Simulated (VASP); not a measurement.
The system is Ce.

```
Ce
1.0
     0.00000    2.36806    2.36806
     2.36806    0.00000    2.36806
     2.36806    2.36806    0.00000
Ce
1
Direct
  0.00000 0.00000 0.00000
```

Base run:

| Item | Value |
| --- | --- |
| Program | VASP 6.6.1 |
| Functional | PBE |
| Potentials or basis | VASP PAW PBE potentials, release 64 (Ce) |
| Cutoff | 500 eV |
| k mesh | 11 × 11 × 11 |
| Occupations | gaussian, width 0.3 eV |
| Spin | collinear spin, ferromagnetic start |
| Starting moments | [1.0] μB |

Its results: band gap on the k mesh zero (filled and empty bands overlap); pressure 0.6 GPa; net moment 0.00 μB per cell.

Question: The run is repeated on the same cell with these changes: occupations from gaussian, width 0.3 eV to gaussian, width 0.6 eV. What comes out?

Answer: Band gap on the k mesh zero (filled and empty bands overlap); pressure 2.7 GPa; net moment 0.00 μB per cell.

Caveats: the magnetic or orbital state may not be the lowest; so wide a smearing shifts energies and pressures; the moments typed at the start vanished in this run; spin-orbit coupling is left out, which moves the levels of the heavy elements; semilocal functionals describe open f shells poorly, which spoils levels, moments and volumes.

Time and hardware: of two timed runs behind this (PBE single point), the shorter took 32 s of wall time and the longer 47 s, on one MPI rank of Intel Xeon 8481C. Launch command: `mpirun -np 1 vasp_std > vasp.out`. The hosts were shared with other jobs.
